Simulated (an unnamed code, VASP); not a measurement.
## CdO in VASP and in the unnamed code

Contents of INCAR:

```
  PREC = Accurate
  ENCUT = 600
  EDIFF = 1E-6
  ISMEAR = -1
  SIGMA = 0.05
  LREAL = False
  LASPH = True
  NELM = 120
  ALGO = Normal
  ISIF = 2
  LWAVE = False
  LCHARG = True
  GGA = LIBXC
  LIBXC1 = GGA_X_B88
  LIBXC2 = GGA_C_PBE
  LELF = True
  LVHAR = True
  NBANDS = 16
  GGA_COMPAT = False
```

File KPOINTS:

```
Automatic mesh
0
Gamma
  10 10 10
```

The input POSCAR:

```
CdO
1.0
    0.0000000000      2.3495000000      2.3495000000
    2.3495000000      0.0000000000      2.3495000000
    2.3495000000      2.3495000000      0.0000000000
Cd O
1 1
Direct
    0.0000000000      0.0000000000      0.0000000000
    0.5000000000      0.5000000000      0.5000000000
```

File input.yaml:

```yaml
crystal:
  lattice:
    - [0.0, 2.3495, 2.3495]
    - [2.3495, 0.0, 2.3495]
    - [2.3495, 2.3495, 0.0]
  atoms:
    - { symbol: Cd, position: [0.0, 0.0, 0.0] }
    - { symbol: O, position: [0.5, 0.5, 0.5] }
hamiltonian:
  xc: { exchange: b88, correlation: pbe }
  pseudopotentials: { kind: paw }
kpoints:
  mp_grid: { grid: [10, 10, 10] }
  band_path:
    path:
      - [[0.0, 0.0, 0.0], [0.5, 0.0, 0.5], [0.5, 0.25, 0.75], [0.375, 0.375, 0.75], [0.0, 0.0, 0.0], [0.5, 0.5, 0.5], [0.625, 0.25, 0.625], [0.5, 0.25, 0.75], [0.5, 0.5, 0.5], [0.375, 0.375, 0.75]]
      - [[0.625, 0.25, 0.625], [0.5, 0.0, 0.5]]
    npoints: 14
scf:
  occupations: { method: fermi_dirac, width: 0.05 }
  n_extra_bands: 6
output:
  forces: true
  stress: true
  eigenvalues: true
  fatbands: false
  write_density: true
  write_potential: true
  elf: true
  volumetric_format: npy
```

Alike in both runs: functional b88 exchange, pbe correlation; k mesh 10 × 10 × 10; occupations fermi-dirac, width 0.05 eV; no spin polarisation.

|  | VASP | unnamed code |
| --- | --- | --- |
| version | VASP 6.6.1 | unnamed code |
| potentials or method | VASP PAW PBE potentials, release 64 (Cd, O) | unnamed-code PAW |
| plane-wave cutoff (eV) | 600 | 420 |
| valence electrons in the cell | 18 | 26 |
| task | single point | band structure |

The unnamed code gave:

```
gap on the k mesh at the Fermi level (eV) : none
pressure (GPa)                            : 5.6
```

**Question.** What did VASP give for the same quantities?

**Answer.** gap on the k mesh at the Fermi level (eV): none; pressure (GPa): 6.9.

VASP's potentials were made for PBE, not for b88 exchange, pbe correlation. A gap of «none» marks a metal or a gap that the smearing closes. With one functional, cell and mesh, what is left measures potentials, basis and numerics. VASP's potentials hold 18 valence electrons a cell and the unnamed code's 26, so a difference there can come from the potentials and not from the codes.

Cost of the runs:

|  | VASP | unnamed code |
| --- | --- | --- |
| wall time | not given | 1.4 s |
| run on | 1 core | 2 threads |
| processor | Intel Xeon 8259CL | Arm Neoverse V2 |
| launch command | `mpirun -np 1 vasp_std > vasp.out` | `dft run input.yaml --threads 2 --pin off --max-ram 5120MiB --backend cpu --events-out ev --progress --plain --runs-dir out` |

Each run was timed once on a host shared with other jobs, which can slow it. A run may also have computed things that aren't shown. The unnamed code was a development build. These times show the scale of the cost.
